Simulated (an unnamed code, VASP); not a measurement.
## Two plane-wave programs on Ta

```
Ta
1.0
    -1.65128    1.65128    1.65128
     1.65128   -1.65128    1.65128
     3.30256    3.30256    0.00000
Ta
2
Cartesian
  0.0849 -0.0849 0.0000
  1.5664 1.7361 1.6513
```

Change from the starting cell: mode 4 (89.6 1/cm) frozen in, largest displacement -0.120 Å.

Alike in both runs: task single point; functional LDA; k mesh 18 × 18 × 10; occupations gaussian, width 0.15 eV; no spin polarisation.

|  | VASP | unnamed code |
| --- | --- | --- |
| version | VASP 6.6.1 | unnamed code |
| potentials or method | VASP PAW LDA potentials, release 64 (Ta_pv) | scalar-relativistic, plane waves, PAW |
| plane-wave cutoff (eV) | 520 | 420 |
| valence electrons in the cell | 22 | 26 |

|  | VASP | unnamed code | unnamed code less VASP |
| --- | --- | --- | --- |
| gap on the k mesh at the Fermi level (eV) | none | none | - |
| pressure (GPa) | -7.6 | -8.3 | -0.71 |
| traceless stress, the component that is largest in VASP (GPa) | 0.25 | 0.22 | -0.034 |
| rms of the force components (eV/Å) | 0.352 | 0.349 | -0.0036 |

LDA's correlation is that of Perdew and Zunger in VASP and of Perdew and Wang (1992) in the unnamed code. Atom by atom the forces differ by 0.004 eV/Å (rms over components). A gap of «none» marks a metal or a gap that the smearing closes. VASP's potentials hold 22 valence electrons a cell and the unnamed code's 26, so a difference there can come from the potentials and not from the codes.

Neither program's run includes spin-orbit coupling.

How long it took:

- unnamed code: 8.2 s of wall time on 2 threads of an Arm Neoverse V1, started by `dft run input.yaml --threads 2 --pin off --max-ram 5120MiB --backend cpu --events-out ev --progress --plain --runs-dir out`.

Each run was timed once on a host shared with other jobs, which can slow it. A run may also have computed things that aren't shown. The unnamed code was a development build.
